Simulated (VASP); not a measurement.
# LiCl: G0W0 quasiparticle levels with PBE

LiCl:

```
Li Cl
1.0
     0.00000    2.73304    2.73304
     2.73304    0.00000    2.73304
     2.73304    2.73304    0.00000
Li Cl
1 1
Direct
  0.00000 0.00000 0.00000
  0.25000 0.25000 0.25000
```

```
Program                         : VASP 6.6.1
Task                            : G0W0 quasiparticle levels
Functional                      : PBE
Potentials or basis             : VASP PAW PBE potentials, release 64 (Li_GW, Cl_GW)
Cutoff                          : 500 eV
k mesh                          : 4 × 4 × 4
Occupations                     : gaussian, width 0.01 eV
Spin                            : no spin polarisation
Dipole correction               : no
GW scheme                       : G0W0
GW iterations                   : 1
Cutoff of the response function : 80
Frequency points                : 96
Empty bands                     : 66
Further INCAR settings          : ALGO = EVGW0; EDIFF = 1e-08; NBANDS = 70
```

| Quantity | Value |
| --- | --- |
| Quasiparticle gap | 8.61 eV |
| Least direct quasiparticle gap | 8.61 eV |
| Band gap of the starting levels on the mesh | 6.05 eV |
| Least direct gap of the starting levels on the mesh | 6.05 eV |

It took 78 s on 1 thread of Intel(R) Xeon(R) Platinum 8488C (Sapphire Rapids), with other jobs on the host, peak memory 0.37 GiB.

Caveat: the k points lie up to 0.50 Å⁻¹ apart; bands, screening cutoff and mesh are small and nothing is extrapolated, so the quasiparticle values aren't converged; the structure was generated, so it needn't be the stable form of LiCl.
